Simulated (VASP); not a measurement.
## GeH2: single point with PBE

GeH2:

```xyz
3
Lattice="0.0000 2.4367 2.4367 2.4367 0.0000 2.4367 2.4367 2.4367 0.0000" Properties=species:S:1:pos:R:3 pbc="T T T"
Ge    0.0000    0.0000    0.0000
H     3.6551    3.6551    3.6551
H     1.2184    1.2184    1.2184
```

```
Program                : VASP 6.6.1
Task                   : single point
Functional             : PBE
Potentials or basis    : VASP PAW PBE potentials, release 64 (Ge_d, H)
Cutoff                 : 520 eV
k mesh                 : 8 × 8 × 8
Occupations            : gaussian, width 0.1 eV
Spin                   : no spin polarisation
Dipole correction      : no
Further INCAR settings : ALGO = Normal; EDIFF = 1e-06; NBANDS = 15
```

* Pressure: 0.2 GPa
* Band gap on the k mesh: zero (band 8 reaches 9.13 eV, above the bottom of band 9 at 3.46 eV)

Levels at points of the mesh, in eV from the Fermi level:
```csv
k point,band 4,band 5,band 6,band 7,band 8,band 9,band 10,band 11,band 12,band 13
"(0.00, 0.00, 0.00)",-25.14,-25.14,-13.14,0.19,4.47,4.47,4.47,5.77,8.96,8.96
"(0.50, 0.00, 0.00)",-25.13,-25.13,-9.57,-7.33,0.81,2.97,2.97,5.55,8.69,8.69
"(0.50, 0.50, 0.00)",-25.13,-25.13,-7.44,-7.28,-2.55,0.31,0.31,4.25,11.44,19.43
```

It took 19 s on 1 thread of Intel Xeon 8259CL, on a shared host, peak memory 0.16 GiB.
